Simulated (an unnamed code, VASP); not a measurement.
NaI: VASP beside the unnamed code

```
CELL_PARAMETERS angstrom
0.00000 3.19832 3.19832
3.19832 0.00000 3.19832
3.19832 3.19832 0.00000
ATOMIC_POSITIONS crystal
Na 0.00000 0.00000 0.00000
I 0.50000 0.50000 0.50000
```

Alike in both runs: task single point; functional PBEsol; k mesh 6 × 6 × 6; occupations gaussian, width 0.02 eV; no spin polarisation.

|  | VASP | unnamed code |
| --- | --- | --- |
| version | VASP 6.6.1 | unnamed code |
| potentials or method | VASP PAW PBE potentials, release 64 (Na_pv, I) | scalar-relativistic, plane waves, PAW |
| plane-wave cutoff (eV) | 500 | 420 |
| valence electrons in the cell | 14 | 26 |

```csv
,VASP,unnamed code,unnamed code less VASP
gap on the k mesh at the Fermi level (eV),3.60,3.60,+0.004
least direct gap on the mesh (eV),3.60,3.60,+0.004
pressure (GPa),0.1,0.1,-0.03
```

VASP's potentials were made for PBE, not for PBEsol. VASP's potentials hold 14 valence electrons a cell and the unnamed code's 26, so a difference there can come from the potentials and not from the codes.

Spin-orbit coupling is off throughout.
